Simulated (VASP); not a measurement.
Input of a VASP 6.6.1 run:

INCAR

```
ALGO = Normal
EDIFF = 1E-6
EDIFFG = -0.01
ENCUT = 600
GGA = PS
IBRION = 2
ISIF = 3
ISMEAR = -1
LASPH = True
LCHARG = False
LREAL = False
LWAVE = False
NELM = 80
NSW = 60
PREC = Accurate
PSTRESS = 200.0
SIGMA = 0.05
```

Contents of KPOINTS:

```
k-points
0
Gamma
  10 10 3
```

File POSCAR:

```
MoS2
1.0
    3.1690000000      0.0000000000      0.0000000000
   -1.5845000000      2.7444345046      0.0000000000
    0.0000000000      0.0000000000     12.3240000000
Mo S
2 4
Direct
    0.6666666667      0.3333333333      0.7500000000
    0.3333333333      0.6666666667      0.2500000000
    0.6666666667      0.3333333333      0.3770000000
    0.3333333333      0.6666666667      0.8770000000
    0.6666666667      0.3333333333      0.1230000000
    0.3333333333      0.6666666667      0.6230000000
```

Potentials or basis: VASP PAW PBE potentials, release 64 (Mo_sv, S).

The run is started by

```sh
$ cat potpaw_PBE.64/Mo_sv/POTCAR potpaw_PBE.64/S/POTCAR > POTCAR
$ mpirun -np 1 vasp_std > vasp.out
```

(1) What does it give for the relaxed volume?

(2) Predict the relaxed cell.

Answers

(1) 14.36 Å³/atom.

(2) a = 3.011 Å, b = 3.011 Å, c = 10.975 Å, α = 90.00°, β = 90.00°, γ = 120.00°.

Caveat: the cell is relaxed towards a set pressure, so the run minimises the enthalpy, not the energy; the volume moved by over 15 % at a fixed basis, so the end points are rough; the PAW data sets were made with another functional, which shifts forces and pressure a little.

Run time: the PBEsol cell relaxation behind this (6 atoms in its input) took 12 min (wall time) on one MPI rank of Intel Xeon 6975P-C (Granite Rapids). The host was shared with other jobs, which can slow a run.
